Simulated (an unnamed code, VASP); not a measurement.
Cs4Au: VASP beside the unnamed code

```
Cs Au
1.0
    -4.60454    4.60454    4.60454
     4.60454   -4.60454    4.60454
     4.60454    4.60454   -4.60454
Cs Au
4 1
Direct
  0.00000 0.00000 0.50000
  0.50000 0.00000 0.00000
  0.00000 0.50000 0.00000
  0.50000 0.50000 0.50000
  0.00000 0.00000 0.00000
```

Change from the starting cell: species swapped into the Hg4Pt type (Im-3m, No. 229).

Alike in both runs: functional PBE; k mesh 6 × 6 × 6; occupations gaussian, width 0.1 eV; no spin polarisation.

The unnamed code relaxed the structure, and its values are those at the end. VASP's run is a single point on that final structure, the one shown.

```csv
,VASP,unnamed code
version,VASP 6.6.1,unnamed code
potentials or method,"VASP PAW PBE potentials, release 64 (Cs_sv, Au)","scalar-relativistic, plane waves, PAW"
plane-wave cutoff (eV),520,420
valence electrons in the cell,47,55
```

```csv
,VASP,unnamed code,unnamed code less VASP
gap on the k mesh at the Fermi level (eV),none,none,-
pressure (GPa),0.0,0.0,0.00
```

A gap of «none» marks a metal or a gap that the smearing closes. With one functional, cell and mesh, what is left measures potentials, basis and numerics. VASP's potentials hold 47 valence electrons a cell and the unnamed code's 55, so a difference there can come from the potentials and not from the codes.

Neither program's run includes spin-orbit coupling.

How long it took:

- unnamed code: 67 s of wall time on 1 thread of an Arm Neoverse V1, started by `dft run input.yaml --threads 1 --pin off --max-ram 2048MiB --backend cpu --events-out ev --progress --plain --runs-dir out`.

Each run was timed once on a shared host, so it is rough. The unnamed code's time covers its whole relaxation, of 4 steps. The unnamed code was a development build. These times show the scale of the cost.
